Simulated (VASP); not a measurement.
Br, 1 atom in the cell. Symmetry: C2/m, No. 12, monoclinic system. The conventional cell has a = 3.834 Å, b = 3.941 Å, c = 3.868 Å, α = 90.00°, β = 117.43°, γ = 90.00°. Br (site symmetry 2/m) has 4 Br at 2.75 Å within 3.6 Å. 

| Property | Result |
| --- | --- |
| Program | VASP 6.6.1 |
| Task | single point |
| Functional | PBE |
| Dispersion | D3(BJ) |
| Potentials or basis | VASP PAW PBE potentials, release 64 (Br) |
| Cutoff | 520 eV |
| k mesh | 22 × 22 × 22 |
| Occupations | gaussian, width 0.15 eV |
| Spin | no spin polarisation |
| Dipole correction | no |
| Further INCAR settings | ALGO = Normal; EDIFF = 1e-06; NBANDS = 10 |

Potentials or basis: VASP PAW PBE potentials, release 64 (Br).

Launch:

```bash
$ cat potpaw_PBE.64/Br/POTCAR > POTCAR
$ mpirun -np 1 vasp_std > vasp.out
```

Hardware: 1 thread of Intel Xeon 8259CL, on a shared host.

Estimate the wall time of this run.

Wall time 22 min on 1 thread of Intel Xeon 8259CL, on a shared host, peak memory 0.76 GiB. Counts: scf iterations 11, k points 2796.
